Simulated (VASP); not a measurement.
Write the native input for VASP 6.6.1 that does the following.

| Property | Result |
| --- | --- |
| Task | single point |
| Functional | PBEsol |
| Potentials or basis | VASP PAW PBE potentials, release 64 (Ga_d, Sb) |
| Cutoff | 520 eV |
| k mesh | 4 × 4 × 4 |
| Occupations | gaussian, width 0.1 eV |
| Spin | no spin polarisation |
| Dipole correction | no |
| Further INCAR settings | ALGO = Normal; EDIFF = 1e-07; NBANDS = 30 |

The structure of Ga3Sb lies in POSCAR:

```
Ga3Sb
1.0
   -2.1587990000      2.1587990000      4.7604840000
    2.1587990000     -2.1587990000      4.7604840000
    2.1587990000      2.1587990000     -4.7604840000
Ga Sb
3 1
Direct
    0.7500000000      0.2500000000      0.5000000000
    0.2500000000      0.7500000000      0.5000000000
    0.5000000000      0.5000000000      0.0000000000
    0.0000000000      0.0000000000      0.0000000000
```

One way to write it, as run:

INCAR

```
ALGO = Normal
EDIFF = 1E-7
ENCUT = 520
GGA = PS
ISIF = 2
ISMEAR = 0
LASPH = T
LCHARG = T
LELF = T
LREAL = F
LVHAR = T
LWAVE = F
NBANDS = 30
NELM = 100
PREC = Accurate
SIGMA = 0.1
```

KPOINTS

```
k-points
0
Gamma
  4 4 4
```

Potentials or basis: VASP PAW PBE potentials, release 64 (Ga_d, Sb).

Command:

```sh
$ cat potpaw_PBE.64/Ga_d/POTCAR potpaw_PBE.64/Sb/POTCAR > POTCAR
$ mpirun -np 1 vasp_std > vasp.out
```

Results of the run:

```json
{"Pressure": "-3.6 GPa", "Band gap on the k mesh": "zero (bands 22 and 23 overlap by 4.50 eV)"}
```

Caveat: the k points lie up to 0.40 Å⁻¹ apart, too coarse for converged energies and pressures of a metal; the PAW data sets were made with another functional, which shifts forces and pressure a little; spin-orbit coupling is left out, which moves the levels of the heavy elements.

Run time: 94 s on 1 thread of Intel(R) Xeon(R) Platinum 8259CL CPU @ 2.50GHz (Skylake/Cascade Lake), on a shared host, peak memory 0.26 GiB.
